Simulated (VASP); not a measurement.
# Hg in VASP: single point with PBEsol

Aim: the single point of Hg with PBEsol.

Everything below comes from runs of VASP 6.6.1. Logs are shortened: lines on timing, memory, paths and dates and some standing lists are left out, and cuts for length are marked.

### 1 The cell of the first run

The cell holds a sublattice, 2 atoms: a = 4.771 Å, b = 4.771 Å, c = 3.536 Å, α = 90.00°, β = 90.00°, γ = 120.00°.

### 2 Single point, PBEsol

INCAR

```
SYSTEM = Hg
PREC     = Accurate       ! precision mode
ENCUT    = 400            ! plane-wave cutoff, eV
EDIFF    = 1E-6           ! SCF threshold, eV
ISMEAR   = 0              ! smearing method
SIGMA    = 0.1            ! smearing width, eV
LREAL    = .FALSE.        ! projectors in reciprocal space
LASPH    = .TRUE.         ! aspherical terms in the spheres
NELM     = 120            ! most SCF steps
ALGO     = Normal         ! electronic algorithm
ISIF     = 2              ! what is computed and relaxed
LWAVE    = .FALSE.        ! write WAVECAR
LCHARG   = .FALSE.        ! write CHGCAR
GGA      = PS             ! functional
NBANDS   = 19             ! bands
GGA_COMPAT= .FALSE.
```

KPOINTS

```
regular mesh
0
G
  9 9 10
  0 0 0
```

POSCAR

```
Hg
1.0
    4.7710000000      0.0000000000      0.0000000000
   -2.3855000000      4.1318072015      0.0000000000
    0.0000000000      0.0000000000      3.5360000000
Hg
2
Direct
    0.3333333333      0.6666666667      0.5000000000
    0.6666666667      0.3333333333      0.5000000000
```

Potentials or basis: VASP PAW PBE potentials, release 64 (Hg).

Command:

```
$ cat potpaw_PBE.64/Hg/POTCAR > POTCAR
$ mpirun -np 1 vasp_std > vasp.out
```

OUTCAR:

```text
SYSTEM = Hg
   PREC = Accurate
   ENCUT = 400
   EDIFF = 1E-6
   ISMEAR = 0
   LREAL = .FALSE.
   LASPH = .TRUE.
   NELM = 120
   ISIF = 2
   GGA = PS

 ion  position               nearest neighbor table
   1  0.333  0.667  0.500-   2 2.75   2 2.75   2 2.75
   2  0.667  0.333  0.500-   1 2.75   1 2.75   1 2.75

  LATTYP: Found a hexagonal cell.
 ALAT       =     4.7710000000
 C/A-ratio  =     0.7411444142

  Lattice vectors:

 A1 = (   4.7710000000,   0.0000000000,   0.0000000000)
 A2 = (  -2.3855000000,   4.1318072015,   0.0000000000)
 A3 = (   0.0000000000,   0.0000000000,   3.5360000000)

Analysis of symmetry for initial positions (statically):
=====================================================================
 Subroutine PRICEL returns:
 Original cell was already a primitive cell.

 Routine SETGRP: Setting up the symmetry group for a
 hexagonal supercell.

 Subroutine GETGRP returns: Found 24 space group operations
 (whereof 24 operations were pure point group operations)
 out of a pool of 24 trial point group operations.

The static configuration has the point symmetry D_6h.

Analysis of symmetry for dynamics (positions and initial velocities):
=====================================================================
 Subroutine PRICEL returns:
 Original cell was already a primitive cell.

 Routine SETGRP: Setting up the symmetry group for a
 hexagonal supercell.

 Subroutine GETGRP returns: Found 24 space group operations
 (whereof 24 operations were pure point group operations)
 out of a pool of 24 trial point group operations.

The dynamic configuration has the point symmetry D_6h.

 Subroutine INISYM returns: Found 24 space group operations
 (whereof 24 operations are pure point group operations),
 and found     1 'primitive' translations

----------------------------------------------------------------------------------------

                                     Primitive cell

  volume of cell :      69.7046

  direct lattice vectors                    reciprocal lattice vectors
     4.771000000  0.000000000  0.000000000     0.209599665  0.121012423  0.000000000
    -2.385500000  4.131807202  0.000000000     0.000000000  0.242024846  0.000000000
     0.000000000  0.000000000  3.536000000     0.000000000  0.000000000  0.282805430

  length of vectors
     4.771000000  4.771000000  3.536000000     0.242024846  0.242024846  0.282805430

  position of ions in fractional coordinates (direct lattice)
     0.333333333  0.666666667  0.500000000
     0.666666667  0.333333333  0.500000000

  ion indices of the primitive-cell ions
   primitive index   ion index
                 1           1
                 2           2

----------------------------------------------------------------------------------------

 KPOINTS: regular mesh

Automatic generation of k-mesh.
 Grid dimensions read from file:
 generate k-points for:    9    9   10

 Generating k-lattice:

  Cartesian coordinates                     Fractional coordinates (reciprocal lattice)
     0.023288852  0.013445825  0.000000000     0.111111111  0.000000000  0.000000000
     0.000000000  0.026891650  0.000000000     0.000000000  0.111111111  0.000000000
     0.000000000  0.000000000  0.028280543     0.000000000  0.000000000  0.100000000

  Length of vectors
     0.026891650  0.026891650  0.028280543

  Shift w.r.t. Gamma in fractional coordinates (k-lattice)
     0.000000000  0.000000000  0.000000000

 Subroutine IBZKPT returns following result:
 ===========================================

 Found     72 irreducible k-points:

 Following reciprocal coordinates:
            Coordinates               Weight
  0.000000  0.000000  0.000000      1.000000
  0.111111 -0.000000  0.000000      6.000000
  0.222222  0.000000  0.000000      6.000000
  0.333333 -0.000000  0.000000      6.000000
  0.444444  0.000000  0.000000      6.000000
  0.111111  0.111111  0.000000      6.000000
[... 16 lines left out ...]
  0.333333  0.222222  0.100000     24.000000
  0.333333  0.333333  0.100000      4.000000
 [... further k-points ...]
   k-points           NKPTS =     72   k-points in BZ     NKDIM =     72   number of bands    NBANDS=     19
   number of dos      NEDOS =    301   number of ions     NIONS =      2
   total plane-waves  NPLWV =  24576
   dimension x,y,z NGX =    32 NGY =   32 NGZ =   24
   dimension x,y,z NGXF=    64 NGYF=   64 NGZF=   48
   ions per type =               2
   NGX,Y,Z   is equivalent  to a cutoff of  11.15, 11.15, 11.28 a.u.
   NGXF,Y,Z  is equivalent  to a cutoff of  22.30, 22.30, 22.57 a.u.
 SYSTEM =  Hg
   PREC   = accura    normal or accurate (medium, high low for compatibility)
   ISTART =      0    job   : 0-new  1-cont  2-samecut
   ICHARG =      2    charge: 1-file 2-atom 10-const
   ISPIN  =      1    spin polarized calculation?
   LNONCOLLINEAR =      F non collinear calculations
   LSORBIT =      F    spin-orbit coupling
   LASPH  =      T    aspherical Exc in radial PAW
   ENCUT  =  400.0 eV  29.40 Ry    5.42 a.u.   7.78  7.78  5.77*2*pi/ulx,y,z
   NELM   =    120;   NELMIN=  2; NELMDL= -5     # of ELM steps
   EDIFF  = 0.1E-05   stopping-criterion for ELM
   LREAL  =      F    real-space projection
   EDIFFG = 0.1E-04   stopping-criterion for IOM
   NSW    =      0    number of steps for IOM
   IBRION =     -1    ionic relax: 0-MD 1-quasi-New 2-CG
   NFREE  =      0    steps in history (QN), initial steepest desc. (CG)
   ISIF   =      2    stress and relaxation
   ISYM   =      2    0-nonsym 1-usesym 2-fastsym
   POTIM  = 0.5000    time-step for ionic-motion
   TEBEG  =    0.0;   TEEND  =   0.0 temperature during run
   PSTRESS=    0.0 pullay stress
   NELECT =      24.0000    total number of electrons
   NUPDOWN=      -1.0000    fix difference up-down
   EMIN   =  10.00;   EMAX   =-10.00  energy-range for DOS
   EFERMI =   0.00;   METHOD = LEGACY
   ISMEAR =     0;   SIGMA  =   0.10  broadening in eV -4-tet -1-fermi 0-gaus
   EFERMI_NEDOS =   21; number of points for ismear=-14 and -15
   IALGO  =     38    algorithm
   IMIX   =      4    mixing-type and parameters
     AMIX     =   0.40;   BMIX     =  1.00
     AMIX_MAG =   1.60;   BMIX_MAG =  1.00
  volume/ion in A,a.u.               =      34.85       235.20
  Fermi-wavevector in a.u.,A,eV,Ry     =   1.147426  2.168321 17.913245  1.316586
  Thomas-Fermi vector in A             =   2.284106
   LORBIT       =      0    0 simple, 1 ext, 2 COOP (PROOUT), +10 PAW based schemes
   GGA     = PS    functional components
   LHFCALC =     F    Hartree Fock is set to
   AEXX    =    0.0000 exact exchange contribution
   IVDW    =     0    specifies the selected vdW correction
   LEPSILON=     F    determine dielectric tensor
   LRPA    =     F    only Hartree local field effects (RPA)
 non-spin polarized calculation
 Gauss-broadening in eV      SIGMA  =   0.10
  energy-cutoff  :      400.00
  volume of cell :       69.70
 maximum number of plane-waves:      1283
 NGX is ok and might be reduce to    32

 number of electron      24.0000002 magnetization

 Free energy of the ion-electron system (eV)
  ---------------------------------------------------
  ext. energy  EPLUGINS =         0.00000000
  ---------------------------------------------------
  free energy    TOTEN  =        -0.62212491 eV

  energy without entropy =       -0.61713440  energy(sigma->0) =       -0.61962966

 E-fermi :   0.4730     XC(G=0):  -8.7395

 val. band max:        0.4582447214   @ k =   0.3333   0.2222   0.2000
 cond. band min:       0.4809778487   @ k =   0.2222   0.0000   0.3000
 fundamental gap:      0.0227331274
 Fermi energy:         0.4730188024

 k-point     1 :       0.0000    0.0000    0.0000
  band No.  band energies     occupation
      1      -7.6800      2.00000
      2      -6.8314      2.00000
      3      -6.8314      2.00000
      4      -6.6524      2.00000
      5      -6.5239      2.00000
      6      -6.5239      2.00000
[... 11 lines left out ...]
     18       6.9545      0.00000
     19      10.8145      0.00000

 k-point     2 :       0.1111   -0.0000    0.0000
  band No.  band energies     occupation
      1      -7.6362      2.00000
      2      -6.9531      2.00000
      3      -6.9449      2.00000
      4      -6.6214      2.00000
      5      -6.5364      2.00000
      6      -6.5100      2.00000
[... 11 lines left out ...]
     18       8.3276      0.00000
     19      10.8814      0.00000

 k-point     3 :       0.2222    0.0000    0.0000
  band No.  band energies     occupation
      1      -7.5457      2.00000
      2      -7.1390      2.00000
      3      -7.1156      2.00000
      4      -6.5664      2.00000
      5      -6.5348      2.00000
      6      -6.4714      2.00000
[... 11 lines left out ...]
     18      10.1414      0.00000
     19      11.1329      0.00000

 k-point     4 :       0.3333   -0.0000    0.0000
  band No.  band energies     occupation
      1      -7.5129      2.00000
      2      -7.2803      2.00000
      3      -7.1895      2.00000
      4      -6.5982      2.00000
      5      -6.4337      2.00000
      6      -6.4197      2.00000
[... 11 lines left out ...]
     18      11.2141      0.00000
     19      11.8031      0.00000

 k-point     5 :       0.4444    0.0000    0.0000
  band No.  band energies     occupation
      1      -7.5451      2.00000
      2      -7.3542      2.00000
      3      -7.1739      2.00000
      4      -6.6179      2.00000
      5      -6.3787      2.00000
      6      -6.3647      2.00000
[... 11 lines left out ...]
     18      11.2285      0.00000
     19      11.6671      0.00000
[... 334 lines left out ...]
      2      -7.3132      2.00000
      3      -7.1667      2.00000
      4      -6.6785      2.00000
      5      -6.3981      2.00000
      6      -6.2509      2.00000
[... 11 lines left out ...]
     18      11.0512      0.00000
     19      11.9912      0.00000

 k-point    22 :       0.2222    0.2222    0.1000
  band No.  band energies     occupation
      1      -7.5813      2.00000
      2      -7.2312      2.00000
      3      -7.2067      2.00000
      4      -6.6772      2.00000
      5      -6.3955      2.00000
      6      -6.3253      2.00000
[... 11 lines left out ...]
     18      11.5951      0.00000
     19      12.2710      0.00000

 k-point    23 :       0.3333    0.2222    0.1000
  band No.  band energies     occupation
      1      -7.6479      2.00000
      2      -7.2415      2.00000
      3      -7.1893      2.00000
      4      -6.7040      2.00000
      5      -6.3421      2.00000
      6      -6.2898      2.00000
[... 11 lines left out ...]
     18      10.6147      0.00000
     19      11.4188      0.00000

 k-point    24 :       0.3333    0.3333    0.1000
  band No.  band energies     occupation
      1      -7.6836      2.00000
      2      -7.2056      2.00000
      3      -7.2056      2.00000
      4      -6.7192      2.00000
      5      -6.3041      2.00000
      6      -6.3041      2.00000
[... 11 lines left out ...]
     18       9.2550      0.00000
     19      11.1240      0.00000

 [... further k-points ...]
[... 5 lines left out ...]
  --------------------------------------------------------------------------------------
  -------------------------------------------------------------------------------------
  Total        1.2894302      1.2894302     -1.2844535      0.0000000     -0.0000000      0.0000000
  in kB       29.6378502     29.6378502    -29.5234598      0.0000000     -0.0000000      0.0000000
  external PRESSURE =       9.9174135 kB  Pullay stress =       0.0000000 kB

 VOLUME and BASIS-vectors are now :
 -----------------------------------------------------------------------------
  energy-cutoff  :      400.00
  volume of cell :       69.70
      direct lattice vectors                 reciprocal lattice vectors
     4.771000000  0.000000000  0.000000000     0.209599665  0.121012423  0.000000000
    -2.385500000  4.131807202  0.000000000     0.000000000  0.242024846  0.000000000
     0.000000000  0.000000000  3.536000000     0.000000000  0.000000000  0.282805430

 POSITION                                       TOTAL-FORCE (eV/Angst)
 -----------------------------------------------------------------------------------
     -0.00000      2.75454      1.76800        -0.000000      0.000000      0.000000
      2.38550      1.37727      1.76800         0.000000     -0.000000     -0.000000
 -----------------------------------------------------------------------------------
    total drift:                               -0.000000      0.000000      0.000000

  FREE ENERGIE OF THE ION-ELECTRON SYSTEM (eV)
  ---------------------------------------------------
  free  energy   TOTEN  =        -0.6221249131 eV

  energy  without entropy=       -0.6171343996  energy(sigma->0) =       -0.61962966
```

Wall time 25 s (1 thread of Intel Xeon 8481C, shared host); peak memory 0.19 GiB.

What came out:

```yaml
Free_energy: -0.6221 eV
Pressure: 1.0 GPa
Band_gap_on_the_k_mesh: zero (bands 12 and 13 overlap by 3.10 eV)
```

Levels at points of the mesh, in eV from the Fermi level:
```csv
k point,band 10,band 11,band 12,band 13,band 14,band 15
"(0.00, 0.00, 0.00)",-6.13,-6.13,1.82,2.98,2.98,6.05
"(0.00, 0.00, 0.50)",-5.80,-4.51,-1.38,3.85,4.84,4.84
```

Caveat: the PAW data sets were made with another functional, which shifts forces and pressure a little; spin-orbit coupling is left out, which moves the levels of the heavy elements.

The gap in the log of VASP goes by the Fermi energy; the results here count the filled bands.